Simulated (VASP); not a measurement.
Crystal: GdRh.

```xyz
2
Lattice="3.4350 0.0000 0.0000 0.0000 3.4350 0.0000 0.0000 0.0000 3.4350" Properties=species:S:1:pos:R:3 pbc="T T T"
Gd    0.0000    0.0000    0.0000
Rh    1.7175    1.7175    1.7175
```

Base run:

```yaml
Program: VASP 6.6.1
Functional: PBEsol
Dispersion: D4
Potentials_or_basis: VASP PAW PBE potentials, release 64 (Gd, Rh_pv)
Cutoff: 520 eV
k_mesh: 8 × 8 × 8
Occupations: methfessel-paxton, width 0.15 eV
Spin: collinear spin, ferromagnetic start
Starting_moments: "[7.0, 0.0] μB"
```

Its results: pressure -5.2 GPa; net moment 6.99 μB per cell; site moments Gd +6.81; Rh -0.12 μB.

**Question.** The run is repeated on the same cell with these changes: occupations from methfessel-paxton, width 0.15 eV to methfessel-paxton, width 0.05 eV. What comes out?

**Answer.** Pressure -5.2 GPa; net moment 6.89 μB per cell; site moments Gd +6.80; Rh -0.18 μB.

Caveats: the cell stands under tension; the PAW data sets were made with another functional, which shifts forces and pressure a little.

Timing: of two timed runs behind this (PBEsol+D4 single point; inputs of 2 atoms), the shorter took 79 s of wall time and the longer 86 s, on one MPI rank of Intel Xeon Platinum 8488C (Sapphire Rapids). Launch command: `mpirun -np 1 vasp_std > vasp.out`. The hosts were shared with other jobs.
